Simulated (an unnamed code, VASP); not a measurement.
**TaN in VASP and in the unnamed code**

```
Ta N
1.0
     3.05000    0.00000    0.00000
    -1.52500    2.64138    0.00000
     0.00000    0.00000    4.94000
Ta N
2 2
Direct
  0.33333 0.66667 0.00000
  0.66667 0.33333 0.50000
  0.33333 0.66667 0.38500
  0.66667 0.33333 0.88500
```

Alike in both runs: task single point; functional LDA; k mesh 7 × 7 × 4; occupations gaussian, width 0.05 eV; non-collinear spin, spin-orbit coupling; Hubbard terms Ta d U = 7.0 eV, J = 0.9 eV.

```csv
,VASP,unnamed code
version,VASP 6.6.1,unnamed code
potentials or method,"VASP PAW LDA potentials, release 64 (Ta_pv, N)","plane waves, PAW"
plane-wave cutoff (eV),520,420
valence electrons in the cell,32,36
```

|  | VASP | unnamed code | unnamed code less VASP |
| --- | --- | --- | --- |
| rms of the force components (eV/Å) | 1.386 | 1.289 | -0.0974 |
| net moment per atom (μB) | 0.00 | 0.05 | +0.049 |

LDA's correlation is that of Perdew and Zunger in VASP and of Perdew and Wang (1992) in the unnamed code. The programs project onto different local orbitals, so the same U acts differently, and such runs can settle in different states. Atom by atom the forces differ by 0.097 eV/Å (rms over components). VASP's potentials hold 32 valence electrons a cell and the unnamed code's 36, so a difference there can come from the potentials and not from the codes. The unnamed code's warnings: filled band counts differ across k points, seeded moment not kept, specified occupation not kept, stress scf threshold loose, symmetry narrowed by occupation matrices.

Run times:

- unnamed code: 137 s of wall time on 4 threads of an Intel Xeon Platinum 8488C (Sapphire Rapids), started by `dft run input.yaml --threads 4 --pin off --max-ram 6144MiB --backend cpu --events-out ev --progress --plain --runs-dir out`.

Each time is that of a single run on a shared host, so it is rough. A run may also have computed things that aren't shown. The unnamed code was a development build.
